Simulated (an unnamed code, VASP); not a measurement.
# FeS2: VASP beside the unnamed code

```
Fe S
1.0
     5.45685    0.00000    0.00000
     0.00000    5.45685    0.00000
     0.00000    0.00000    5.45685
Fe S
4 8
Direct
  0.00000 0.50000 0.50000
  0.50000 0.50000 0.00000
  0.50000 0.00000 0.50000
  0.00000 0.00000 0.00000
  0.38265 0.11735 0.88265
  0.11735 0.88265 0.38265
  0.88265 0.38265 0.11735
  0.61735 0.61735 0.61735
  0.38265 0.38265 0.38265
  0.11735 0.61735 0.88265
  0.88265 0.11735 0.61735
  0.61735 0.88265 0.11735
```

Alike in both runs: task single point; functional PBE; k mesh 4 × 4 × 4; no spin polarisation.

|  | VASP | unnamed code |
| --- | --- | --- |
| version | VASP 6.6.1 | unnamed code |
| potentials or method | VASP PAW PBE potentials, release 64 (Fe_sv, S) | plane waves, PAW |
| plane-wave cutoff (eV) | 690 | 420 |
| occupations | gaussian, width 0.01 eV | fixed |
| valence electrons in the cell | 112 | 112 |

The unnamed code gave:

| Quantity | Value |
| --- | --- |
| gap on the k mesh at the Fermi level (eV) | 0.40 |
| pressure (GPa) | -4.3 |
| rms of the force components (eV/Å) | 0.017 |

Question: Estimate VASP's values.

Answer: gap on the k mesh at the Fermi level (eV): 0.40; pressure (GPa): -5.1; rms of the force components (eV/Å): 0.034.

Atom by atom the forces differ by 0.016 eV/Å (rms over components).

Cost of the runs:

- unnamed code: 4.7 s of wall time on 2 threads of an Arm Neoverse V1, started by `dft run input.yaml --threads 2 --pin off --max-ram 3686MiB --backend cpu --events-out ev --progress --plain --runs-dir out`.

Each time is that of a single run on a host shared with other jobs, which can slow it. A time includes anything else that the run computed. The unnamed code was a development build. These times show the scale of the cost.
